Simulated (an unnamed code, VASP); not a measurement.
Zn3Se2: VASP beside the unnamed code

```
CELL_PARAMETERS angstrom
1.88603 1.08890 7.87751
-1.88603 1.08890 7.87751
0.00000 -2.17780 7.87751
ATOMIC_POSITIONS crystal
Zn 0.00000 0.00000 0.00000
Zn 0.20380 0.20380 0.20380
Zn 0.79620 0.79620 0.79620
Se 0.39922 0.39922 0.39922
Se 0.60078 0.60078 0.60078
```

Alike in both runs: functional PBE; k mesh 12 × 12 × 12; occupations gaussian, width 0.1 eV; no spin polarisation.

The unnamed code relaxed the structure, and its values are those at the end. VASP's run is a single point on that final structure, the one shown.

|  | VASP | unnamed code |
| --- | --- | --- |
| version | VASP 6.6.1 | unnamed code |
| potentials or method | VASP PAW PBE potentials, release 64 (Zn, Se) | scalar-relativistic, plane waves, PAW |
| plane-wave cutoff (eV) | 520 | 420 |
| valence electrons in the cell | 48 | 68 |

|  | VASP | unnamed code | unnamed code less VASP |
| --- | --- | --- | --- |
| gap on the k mesh at the Fermi level (eV) | none | none | - |
| pressure (GPa) | 0.1 | 0.0 | -0.14 |

A gap of «none» marks a metal or a gap that the smearing closes. VASP's potentials hold 48 valence electrons a cell and the unnamed code's 68, so a difference there can come from the potentials and not from the codes.

How long it took:

|  | VASP | unnamed code |
| --- | --- | --- |
| wall time | not given | 158 s |
| run on | 1 core | 1 thread |
| processor | Intel Xeon Platinum 8559C (Emerald Rapids) | Arm Neoverse V1 |
| launch command | `mpirun -np 1 vasp_std > vasp.out` | `dft run input.yaml --threads 1 --pin off --max-ram 2560MiB --backend cpu --events-out ev --progress --plain --runs-dir out` |

Each run was timed once on a shared host, so it is rough. The unnamed code's time covers its whole relaxation, of 3 steps. The unnamed code was a development build.
